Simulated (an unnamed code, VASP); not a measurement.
## TlZn6 in VASP and in the unnamed code

File INCAR:

```
ALGO = Normal
EDIFF = 1E-6
ENCUT = 500
GGA = PE
GGA_COMPAT = F
ISIF = 2
ISMEAR = 0
LASPH = T
LCHARG = T
LELF = T
LREAL = F
LVHAR = T
LWAVE = F
NBANDS = 52
NELM = 120
PREC = Accurate
SIGMA = 0.1
```

The input KPOINTS:

```
k-points
0
Gamma
  4 4 4
```

File POSCAR:

```
TlZn6
1.0
    6.0404079124      0.0000000000      0.0000000000
    0.0000000000      6.0404079124      0.0000000000
    0.0000000000      0.0000000000      6.0404079124
Zn Tl
6 1
Direct
    0.1950607409      0.5000000000      0.5000000000
    0.5000000000      0.1950607409      0.5000000000
    0.8049392591      0.5000000000      0.5000000000
    0.5000000000      0.8049392591      0.5000000000
    0.5000000000      0.5000000000      0.1950607409
    0.5000000000      0.5000000000      0.8049392591
    0.0000000000      0.0000000000      0.0000000000
```

Input for the unnamed code:

```yaml
crystal:
  lattice:
    - [6.0404079124, 0.0, 0.0]
    - [0.0, 6.0404079124, 0.0]
    - [0.0, 0.0, 6.0404079124]
  atoms:
    - { symbol: Zn, position: [0.1950607409, 0.5, 0.5] }
    - { symbol: Zn, position: [0.5, 0.1950607409, 0.5] }
    - { symbol: Zn, position: [0.8049392591, 0.5, 0.5] }
    - { symbol: Zn, position: [0.5, 0.8049392591, 0.5] }
    - { symbol: Zn, position: [0.5, 0.5, 0.1950607409] }
    - { symbol: Zn, position: [0.5, 0.5, 0.8049392591] }
    - { symbol: Tl, position: [0.0, 0.0, 0.0] }
basis:
  ecutwfc: 420
kpoints:
  mp_grid: { grid: [4, 4, 4] }
hamiltonian:
  xc: pbe
scf:
  occupations: { method: gaussian, width: 0.1 }
output:
  forces: true
  stress: true
  eigenvalues: true
```

Alike in both runs: task single point; functional PBE; k mesh 4 × 4 × 4; occupations gaussian, width 0.1 eV; no spin polarisation.

```csv
,VASP,unnamed code
version,VASP 6.6.1,unnamed code
potentials or method,"VASP PAW PBE potentials, release 64 (Zn, Tl_d), cutoff 500 eV","scalar-relativistic, plane waves, PAW"
valence electrons in the cell,85,85
```

```csv
,VASP,unnamed code,unnamed code less VASP
gap on the k mesh at the Fermi level (eV),none,none,-
pressure (GPa),0.5,0.4,-0.13
rms of the force components (eV/Å),0.084,0.082,-0.0018
```

Atom by atom the forces differ by 0.002 eV/Å (rms over components). A gap of «none» marks a metal or a gap that the smearing closes. The functional is the same, so the differences come from potentials, cutoffs and numerics.

Spin-orbit coupling is off throughout.

How long it took:

- unnamed code: 4.2 s of wall time on 1 thread of an Intel Xeon 6975P-C (Granite Rapids), started by `dft run input.yaml --threads 1 --pin off --max-ram 2048MiB --backend cpu --events-out ev --progress --plain --runs-dir out`.

Each time is that of a single run on a shared host, so it is rough. A run may also have computed things that aren't shown. The unnamed code was a development build. These times show the scale of the cost.
